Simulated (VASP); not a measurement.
# TaN (P-6m2) in VASP: settings compared

Aim: see how the results for TaN move with the level of theory and the settings. Levels: PBE0, PBEsol-based global hybrid with 25 % exact exchange, B3LYP. Tasks: single point.

All numbers are computed with VASP 6.6.1; they aren't measurements. Logs are shortened: lines on timing, memory, paths and dates and some standing lists are left out, and cuts for length are marked.

## 1. The cell of the first run

It takes space group P-6m2 (No. 187, hexagonal). Conventional cell: a = 2.977 Å, b = 2.977 Å, c = 2.921 Å, α = 90.00°, β = 90.00°, γ = 120.00°. Within 3.0 Å of Ta (site symmetry -6m2) lie 6 N at 2.26 Å and 8 Ta at 2.92 to 2.98 Å. Within 3.0 Å of N (site symmetry -6m2) lie 6 Ta at 2.26 Å and 8 N at 2.92 to 2.98 Å.

## 2. Single point, PBE0

File POSCAR:

```
TaN
1.0
    2.9766623284      0.0000000000      0.0000000000
   -1.4883311642      2.5778651949      0.0000000000
    0.0000000000      0.0000000000      2.9209385612
Ta N
1 1
Direct
    0.0000000000      0.0000000000      0.5000000000
    0.6666666667      0.3333333333      0.0000000000
```

File INCAR.step1:

```
ALGO = Normal
EDIFF = 1E-5
ENCUT = 640
GGA = PE
GGA_COMPAT = F
ISIF = 2
ISMEAR = -1
KPAR = 8
LASPH = T
LREAL = F
LWAVE = T
NBANDS = 15
NELM = 120
PREC = Accurate
SIGMA = 0.05
```

File INCAR.step2:

```
AEXX = 0.25
ALGO = Normal
EDIFF = 1E-6
ENCUT = 640
GGA = PE
GGA_COMPAT = F
ISIF = 2
ISMEAR = -1
ISTART = 1
KPAR = 8
LASPH = T
LCHARG = T
LHFCALC = T
LREAL = F
LVHAR = T
LWAVE = F
NBANDS = 15
NELM = 120
PREC = Accurate
PRECFOCK = Normal
SIGMA = 0.05
```

File KPOINTS:

```
k-points
0
Gamma
  6 6 4
```

Potentials or basis: VASP PAW PBE potentials, release 64 (Ta_pv, N).

Run with:

```sh
> cat potpaw_PBE.64/Ta_pv/POTCAR potpaw_PBE.64/N/POTCAR > POTCAR
> cp INCAR.step1 INCAR
> mpirun -np 8 vasp_std > vasp.out
> cp INCAR.step2 INCAR
> mpirun -np 8 vasp_std > vasp.out
```

OUTCAR:

```text
AEXX = 0.25
   EDIFF = 1E-6
   ENCUT = 640
   GGA = PE
   ISIF = 2
   ISMEAR = -1
   ISTART = 1
   LASPH = T
   LHFCALC = T
   LREAL = F
   NELM = 120
   PREC = Accurate
   PRECFOCK = Normal

 ion  position               nearest neighbor table
   1  0.000  0.000  0.500-   2 2.26   2 2.26   2 2.26   2 2.26   2 2.26   2 2.26
   2  0.667  0.333  0.000-   1 2.26   1 2.26   1 2.26   1 2.26   1 2.26   1 2.26

  LATTYP: Found a hexagonal cell.
 ALAT       =     2.9766623284
 C/A-ratio  =     0.9812797822

  Lattice vectors:

 A1 = (   2.9766623284,   0.0000000000,   0.0000000000)
 A2 = (  -1.4883311642,   2.5778651949,   0.0000000000)
 A3 = (   0.0000000000,   0.0000000000,   2.9209385612)

Analysis of symmetry for initial positions (statically):
=====================================================================
 Subroutine PRICEL returns:
 Original cell was already a primitive cell.

 Routine SETGRP: Setting up the symmetry group for a
 hexagonal supercell.

 Subroutine GETGRP returns: Found 12 space group operations
 (whereof 12 operations were pure point group operations)
 out of a pool of 24 trial point group operations.

The static configuration has the point symmetry D_3h.

Analysis of symmetry for dynamics (positions and initial velocities):
=====================================================================
 Subroutine PRICEL returns:
 Original cell was already a primitive cell.

 Routine SETGRP: Setting up the symmetry group for a
 hexagonal supercell.

 Subroutine GETGRP returns: Found 12 space group operations
 (whereof 12 operations were pure point group operations)
 out of a pool of 24 trial point group operations.

The dynamic configuration has the point symmetry D_3h.

 Subroutine INISYM returns: Found 12 space group operations
 (whereof 12 operations are pure point group operations),
 and found     1 'primitive' translations

----------------------------------------------------------------------------------------

                                     Primitive cell

  volume of cell :      22.4136

  direct lattice vectors                    reciprocal lattice vectors
     2.976662328  0.000000000  0.000000000     0.335946738  0.193958940  0.000000000
    -1.488331164  2.577865195  0.000000000     0.000000000  0.387917879  0.000000000
     0.000000000  0.000000000  2.920938561     0.000000000  0.000000000  0.342355712

  length of vectors
     2.976662328  2.976662328  2.920938561     0.387917879  0.387917879  0.342355712

  position of ions in fractional coordinates (direct lattice)
     0.000000000  0.000000000  0.500000000
     0.666666667  0.333333333  0.000000000

  ion indices of the primitive-cell ions
   primitive index   ion index
                 1           1
                 2           2

----------------------------------------------------------------------------------------

 KPOINTS: k-points

Automatic generation of k-mesh.
 Grid dimensions read from file:
 generate k-points for:    6    6    4

 Generating k-lattice:

  Cartesian coordinates                     Fractional coordinates (reciprocal lattice)
     0.055991123  0.032326490  0.000000000     0.166666667  0.000000000  0.000000000
     0.000000000  0.064652980  0.000000000     0.000000000  0.166666667  0.000000000
     0.000000000  0.000000000  0.085588928     0.000000000  0.000000000  0.250000000

  Length of vectors
     0.064652980  0.064652980  0.085588928

  Shift w.r.t. Gamma in fractional coordinates (k-lattice)
     0.000000000  0.000000000  0.000000000

 Subroutine IBZKPT returns following result:
 ===========================================

 Found     21 irreducible k-points:

 Following reciprocal coordinates:
            Coordinates               Weight
  0.000000  0.000000  0.000000      1.000000
  0.166667  0.000000  0.000000      6.000000
  0.333333  0.000000  0.000000      6.000000
  0.500000  0.000000  0.000000      3.000000
  0.166667  0.166667  0.000000      6.000000
  0.333333  0.166667  0.000000     12.000000
[... 13 lines left out ...]
[... 37 lines left out ...]
 NGX is ok and might be reduce to    28

 number of electron      16.0000000 magnetization

 Free energy of the ion-electron system (eV)
  ---------------------------------------------------
  ext. energy  EPLUGINS =         0.00000000
  ---------------------------------------------------
  free energy    TOTEN  =       -28.06960499 eV

  energy without entropy =      -28.06864093  energy(sigma->0) =      -28.06912296

 E-fermi :   7.8785     XC(G=0): -10.3150

 val. band max:        7.8783953057   @ k =   0.0000   0.0000   0.5000
 cond. band min:       7.8784717247   @ k =   0.0000   0.0000   0.5000
 fundamental gap:      0.0000764190
 Fermi energy:         7.8784526098

 k-point     1 :       0.0000    0.0000    0.0000
  band No.  band energies     occupation
      1     -30.1696      2.00000
      2     -29.9147      2.00000
      3     -29.9147      2.00000
      4     -12.3729      2.00000
      5       2.1869      2.00000
      6       2.1869      2.00000
      7       2.6359      2.00000
      8       3.8253      2.00000
      9      10.6041      0.00000
     10      12.2222      0.00000
     11      12.2222      0.00000
     12      12.7131      0.00000
     13      12.7131      0.00000
     14      21.8877      0.00000
     15      23.2902      0.00000

 k-point     2 :       0.1667    0.0000    0.0000
  band No.  band energies     occupation
      1     -30.1889      2.00000
      2     -30.1321      2.00000
      3     -29.9736      2.00000
      4     -11.8241      2.00000
      5       0.7438      2.00000
      6       2.5843      2.00000
      7       3.1212      2.00000
      8       3.3256      2.00000
      9      11.1024      0.00000
     10      12.3361      0.00000
     11      12.4376      0.00000
     12      12.5017      0.00000
     13      13.3483      0.00000
     14      21.8658      0.00000
     15      23.2893      0.00000
[... 311 lines left out ...]
      3     -30.1750      2.00000
      4     -10.2290      2.00000
      5      -0.7753      2.00000
      6      -0.4938      2.00000
      7       2.2134      2.00000
      8       6.0165      2.00000
      9      12.7567      0.00000
     10      13.6357      0.00000
     11      14.4960      0.00000
     12      16.0377      0.00000
     13      18.9797      0.00000
     14      20.7583      0.00000
     15      21.4765      0.00000

 k-point    21 :       0.3333    0.3333    0.5000
  band No.  band energies     occupation
      1     -30.7818      2.00000
      2     -30.5139      2.00000
      3     -30.4698      2.00000
      4     -10.2321      2.00000
      5      -1.6468      2.00000
      6      -0.0874      2.00000
      7       2.6599      2.00000
      8       6.5647      2.00000
      9      13.1390      0.00000
     10      13.4513      0.00000
     11      15.3950      0.00000
     12      16.5487      0.00000
     13      17.9131      0.00000
     14      20.1314      0.00000
     15      21.5821      0.00000

------------------------ aborting loop because EDIFF is reached ----------------------------------------

  FORCE on cell =-STRESS in cart. coord.  units (eV):
  Direction    XX          YY          ZZ          XY          YZ          ZX
  --------------------------------------------------------------------------------------
  -------------------------------------------------------------------------------------
  Total       -2.4500672     -2.4500672     -2.1603767      0.0000000     -0.0000000      0.0000000
  in kB     -175.1363888   -175.1363888   -154.4286479      0.0000000     -0.0000000      0.0000000
  external PRESSURE =    -168.2338085 kB  Pullay stress =       0.0000000 kB

 VOLUME and BASIS-vectors are now :
 -----------------------------------------------------------------------------
  energy-cutoff  :      640.00
  volume of cell :       22.41
      direct lattice vectors                 reciprocal lattice vectors
     2.976662328  0.000000000  0.000000000     0.335946738  0.193958940  0.000000000
    -1.488331164  2.577865195  0.000000000     0.000000000  0.387917879  0.000000000
     0.000000000  0.000000000  2.920938561     0.000000000  0.000000000  0.342355712

 POSITION                                       TOTAL-FORCE (eV/Angst)
 -----------------------------------------------------------------------------------
      0.00000      0.00000      1.46047         0.000000     -0.000000      0.000000
      1.48833      0.85929      0.00000        -0.000000      0.000000      0.000000
 -----------------------------------------------------------------------------------
    total drift:                               -0.000004      0.000002     -0.000000

  FREE ENERGIE OF THE ION-ELECTRON SYSTEM (eV)
  ---------------------------------------------------
  free  energy   TOTEN  =       -28.0696049916 eV

  energy  without entropy=      -28.0686409271  energy(sigma->0) =      -28.06912296
```

It took 3.9 min on 8 MPI ranks of Intel Xeon 6975P-C (Granite Rapids), shared host; peak memory 0.16 GiB.

Results:

- Free energy: -28.0696 eV
- Pressure: -16.8 GPa
- Band gap on the k mesh: zero (filled and empty bands touch)

Stress tensor (GPa, compression positive):
```
-17.51   0.00   0.00
  0.00 -17.51   0.00
  0.00   0.00 -15.44
```

Caveat: the k points lie up to 0.54 Å⁻¹ apart; the PAW data sets were made with another functional, which shifts forces and pressure a little; spin-orbit coupling is left out, which moves the levels of the heavy elements.

## 3. Single point, PBEsol-based global hybrid with 25 % exact exchange

This run uses another cell than the first one, of 10.49 Å³/atom.

File POSCAR:

```
TaN
1.0
    2.9123771725      0.0000000000      0.0000000000
   -1.4561885862      2.5221926168      0.0000000000
    0.0000000000      0.0000000000      2.8554099416
Ta N
1 1
Direct
    0.0000000000      0.0000000000      0.5000000000
    0.6666666667      0.3333333333      0.0000000000
```

File INCAR.step1:

```
PREC     = Accurate       # precision mode
ENCUT    = 520            # plane-wave cutoff, eV
EDIFF    = 1E-5           # SCF threshold, eV
ISMEAR   = -1             # smearing method
SIGMA    = 0.05           # smearing width, eV
LREAL    = F              # projectors in reciprocal space
LASPH    = T              # aspherical terms in the spheres
NELM     = 120            # most SCF steps
ALGO     = Normal         # electronic algorithm
ISIF     = 2              # what is computed and relaxed
LWAVE    = T              # write WAVECAR
GGA      = PE             # functional
NBANDS   = 15             # bands
GGA_COMPAT= F
```

File INCAR.step2:

```
PREC     = Accurate       # precision mode
ENCUT    = 520            # plane-wave cutoff, eV
EDIFF    = 1E-6           # SCF threshold, eV
ISMEAR   = -1             # smearing method
SIGMA    = 0.05           # smearing width, eV
LREAL    = F              # projectors in reciprocal space
LASPH    = T              # aspherical terms in the spheres
NELM     = 120            # most SCF steps
ALGO     = Normal         # electronic algorithm
ISIF     = 2              # what is computed and relaxed
LWAVE    = F              # write WAVECAR
LCHARG   = T              # write CHGCAR
GGA      = PS             # functional
LHFCALC  = T              # exact exchange
AEXX     = 0.25           # exact-exchange fraction
PRECFOCK = Normal       
LELF     = T              # ELF
LVHAR    = T            
ISTART   = 1            
NBANDS   = 15             # bands
GGA_COMPAT= F
```

File KPOINTS:

```
Automatic mesh
0
Gamma
  5 5 5
```

Potentials or basis: VASP PAW PBE potentials, release 64 (Ta_pv, N).

Run with:

```sh
> cat potpaw_PBE.64/Ta_pv/POTCAR potpaw_PBE.64/N/POTCAR > POTCAR
> cp INCAR.step1 INCAR
> mpirun -np 1 vasp_std > vasp.out
> cp INCAR.step2 INCAR
> mpirun -np 1 vasp_std > vasp.out
```

It took 28 min on 1 thread of Intel Xeon 6975P-C (Granite Rapids), shared host; peak memory 0.15 GiB.

It converged, with:

- Free energy: -29.1377 eV
- Pressure: -0.7 GPa
- Band gap on the k mesh: 0.72 eV

Stress tensor (GPa, compression positive):
```
-0.78  0.00  0.00
 0.00 -0.78  0.00
 0.00  0.00 -0.66
```

Levels at points of the mesh, in eV from the valence-band top:
```tsv
k point	band 4	band 5	band 6	band 7	band 8	band 9	band 10	band 11	band 12	band 13
(0.00, 0.00, 0.00)	-20.46	-5.75	-5.74	-5.29	-3.84	3.55	4.97	4.98	5.50	5.50
```

Caveat: the k points lie up to 0.50 Å⁻¹ apart; the PAW data sets were made with another functional, which shifts forces and pressure a little; spin-orbit coupling is left out, which moves the levels of the heavy elements.

## 4. Single point, PBEsol-based global hybrid with 25 % exact exchange

This run uses another cell than the first one, of 10.78 Å³/atom.

File POSCAR:

```
TaN
1.0
    2.9380000000      0.0000000000      0.0000000000
   -1.4690000000      2.5443826363      0.0000000000
    0.0000000000      0.0000000000      2.8830000000
Ta N
1 1
Direct
    0.0000000000      0.0000000000      0.5000000000
    0.6666666667      0.3333333333      0.0000000000
```

INCAR.step1: that of step 3 with these lines changed.

```diff
@@ -11,4 +11,5 @@
 LWAVE    = T              # write WAVECAR
+LCHARG   = F              # write CHGCAR
+NBANDS   = 15             # bands
 GGA      = PE             # functional
-NBANDS   = 15             # bands
 GGA_COMPAT= F
```

INCAR.step2: that of step 3 with these lines changed.

```diff
@@ -11,3 +11,3 @@
 LWAVE    = F              # write WAVECAR
-LCHARG   = T              # write CHGCAR
+LCHARG   = F              # write CHGCAR
 GGA      = PS             # functional
@@ -16,6 +16,4 @@
 PRECFOCK = Normal       
-LELF     = T              # ELF
-LVHAR    = T            
+NBANDS   = 15             # bands
 ISTART   = 1            
-NBANDS   = 15             # bands
 GGA_COMPAT= F
```

KPOINTS is that of step 3.

Run with:

```sh
> cat potpaw_PBE.64/Ta_pv/POTCAR potpaw_PBE.64/N/POTCAR > POTCAR
> cp INCAR.step1 INCAR
> mpirun -np 1 vasp_std > vasp.out
> cp INCAR.step2 INCAR
> mpirun -np 1 vasp_std > vasp.out
```

Wall time 23 min (1 thread of Intel Xeon 6975P-C (Granite Rapids), shared host); peak memory 0.15 GiB.

It converged, with:

```yaml
Free_energy: -29.1168 eV
Pressure: -10.8 GPa
Band_gap_on_the_k_mesh: 0.71 eV
```

Stress tensor (GPa, compression positive):
```
-10.25   0.00   0.00
  0.00 -10.25   0.00
  0.00   0.00 -11.91
```

Levels at points of the mesh, in eV from the valence-band top:
| k point | band 5 | band 6 | band 7 | band 8 | band 9 | band 10 | band 11 | band 12 |
| --- | --- | --- | --- | --- | --- | --- | --- | --- |
| (0.00, 0.00, 0.00) | -5.61 | -5.61 | -5.16 | -3.82 | 3.33 | 4.81 | 4.82 | 5.32 |

Caveat: the k points lie up to 0.49 Å⁻¹ apart; the PAW data sets were made with another functional, which shifts forces and pressure a little; spin-orbit coupling is left out, which moves the levels of the heavy elements.

## 5. Single point, B3LYP

This run uses another cell than the first one, of 10.78 Å³/atom.

POSCAR is that of step 4.

File INCAR.step1:

```
SYSTEM = TaN
PREC     = Accurate       ! precision mode
ENCUT    = 520            ! plane-wave cutoff, eV
EDIFF    = 1E-5           ! SCF threshold, eV
ISMEAR   = -1             ! smearing method
SIGMA    = 0.05           ! smearing width, eV
LREAL    = .FALSE.        ! projectors in reciprocal space
LASPH    = .TRUE.         ! aspherical terms in the spheres
NELM     = 120            ! most SCF steps
ALGO     = Normal         ! electronic algorithm
ISIF     = 2              ! what is computed and relaxed
LWAVE    = .TRUE.         ! write WAVECAR
LCHARG   = .FALSE.        ! write CHGCAR
NBANDS   = 15             ! bands
GGA      = PE             ! functional
GGA_COMPAT= .FALSE.
```

File INCAR.step2:

```
SYSTEM = TaN
PREC     = Accurate       ! precision mode
ENCUT    = 520            ! plane-wave cutoff, eV
EDIFF    = 1E-6           ! SCF threshold, eV
ISMEAR   = -1             ! smearing method
SIGMA    = 0.05           ! smearing width, eV
LREAL    = .FALSE.        ! projectors in reciprocal space
LASPH    = .TRUE.         ! aspherical terms in the spheres
NELM     = 120            ! most SCF steps
ALGO     = Normal         ! electronic algorithm
ISIF     = 2              ! what is computed and relaxed
LWAVE    = .FALSE.        ! write WAVECAR
LCHARG   = .FALSE.        ! write CHGCAR
GGA      = B3             ! functional
LHFCALC  = .TRUE.         ! exact exchange
AEXX     = 0.2            ! exact-exchange fraction
AGGAX    = 0.72         
AGGAC    = 0.81         
ALDAC    = 0.19         
PRECFOCK = Normal       
NBANDS   = 15             ! bands
ISTART   = 1            
GGA_COMPAT= .FALSE.
```

File KPOINTS:

```
Automatic mesh
0
G
  5 5 5
  0 0 0
```

Run with:

```sh
> cat potpaw_PBE.64/Ta_pv/POTCAR potpaw_PBE.64/N/POTCAR > POTCAR
> cp INCAR.step1 INCAR
> mpirun -np 1 vasp_std > vasp.out
> cp INCAR.step2 INCAR
> mpirun -np 1 vasp_std > vasp.out
```

It took 4.8 min on 1 thread of Intel Xeon 6975P-C (Granite Rapids), shared host; peak memory 0.15 GiB.

It converged, with:

```yaml
Free_energy: -25.3062 eV
Pressure: 7.9 GPa
Band_gap_on_the_k_mesh: zero (filled and empty bands touch)
```

Stress tensor (GPa, compression positive):
```
7.78 0.00 0.00
0.00 7.78 0.00
0.00 0.00 8.10
```

Levels at points of the mesh, in eV from the Fermi level:
| k point | band 4 | band 5 | band 6 | band 7 | band 8 | band 9 | band 10 | band 11 | band 12 | band 13 |
| --- | --- | --- | --- | --- | --- | --- | --- | --- | --- | --- |
| (0.00, 0.00, 0.00) | -19.93 | -5.68 | -5.68 | -5.19 | -3.92 | 3.03 | 4.22 | 4.22 | 4.73 | 4.73 |

Caveat: the k points lie up to 0.49 Å⁻¹ apart; the PAW data sets were made with another functional, which shifts forces and pressure a little; spin-orbit coupling is left out, which moves the levels of the heavy elements.

## 6. Summary

```csv
level,cell,k mesh,cutoff (eV),second try,share of exact exchange,gap on the mesh (eV),pressure (GPa)
PBE0,"a = 2.977, b = 2.977, c = 2.921 Å, angles 90.0, 90.0, 120.0°, 2 atoms",6 × 6 × 4,640,timeout,0.25,none,-16.8
PBEsol-based global hybrid with 25 % exact exchange,"a = 2.912, b = 2.912, c = 2.855 Å, angles 90.0, 90.0, 120.0°, 2 atoms",5 × 5 × 5,520,-,0.25,0.72,-0.7
PBEsol-based global hybrid with 25 % exact exchange,"a = 2.938, b = 2.938, c = 2.883 Å, angles 90.0, 90.0, 120.0°, 2 atoms",5 × 5 × 5,520,-,0.25,0.71,-10.8
B3LYP,"a = 2.938, b = 2.938, c = 2.883 Å, angles 90.0, 90.0, 120.0°, 2 atoms",5 × 5 × 5,520,-,0.2,none,7.9
```

Alike in all rows: task single point; potentials or basis VASP PAW PBE potentials, release 64 (Ta_pv, N); no spin polarisation; smearing fermi-dirac 0.05 eV.

Caveats: all runs use coarse meshes; the PAW data sets were made with another functional, which shifts forces and pressure a little; spin-orbit coupling is left out, which moves the levels of the heavy elements.

Total energies depend on the potentials used, so only differences within one code and one set of settings carry meaning.
